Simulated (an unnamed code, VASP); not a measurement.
**Li2O in VASP and in the unnamed code**

```
CELL_PARAMETERS angstrom
0.00000 2.24674 2.24674
2.24674 0.00000 2.24674
2.24674 2.24674 0.00000
ATOMIC_POSITIONS crystal
Li 0.21355 0.26562 0.23438
Li 0.71355 0.76562 0.73438
O 0.03162 0.98645 0.01355
```

Change from the starting cell: mode 5 frozen in at -0.117 Å and mode 6 at -0.047 Å (largest displacements).

Alike in both runs: task single point; functional LDA; k mesh 10 × 10 × 10; occupations gaussian, width 0.05 eV; no spin polarisation.

|  | VASP | unnamed code |
| --- | --- | --- |
| version | VASP 6.6.1 | unnamed code |
| potentials or method | VASP PAW LDA potentials, release 64 (Li_sv, O) | scalar-relativistic, plane waves, PAW |
| plane-wave cutoff (eV) | 750 | 520 |
| valence electrons in the cell | 12 | 12 |

The unnamed code gave:

| Property | Result |
| --- | --- |
| gap on the k mesh at the Fermi level (eV) | 4.80 |
| least direct gap on the mesh (eV) | 5.73 |
| pressure (GPa) | 3.7 |
| traceless stress, the component that is largest in VASP (GPa) | 2.49 |
| rms of the force components (eV/Å) | 0.643 |

Question: Estimate VASP's values.

Answer: gap on the k mesh at the Fermi level (eV): 4.79; least direct gap on the mesh (eV): 5.74; pressure (GPa): 3.4; traceless stress, the component that is largest in VASP (GPa): 2.52; rms of the force components (eV/Å): 0.651.

LDA's correlation is that of Perdew and Zunger in VASP and of Perdew and Wang (1992) in the unnamed code. Atom by atom the forces differ by 0.008 eV/Å (rms over components).

How long it took:

- unnamed code: 12 s of wall time on 1 thread of an Arm Neoverse N1, started by `dft run input.yaml --threads 1 --pin off --max-ram 2048MiB --backend cpu --events-out ev --progress --plain --runs-dir out`.

Each run was timed once on a host shared with other jobs, which can slow it. A time includes anything else that the run computed. The unnamed code was a development build. These times show the scale of the cost.
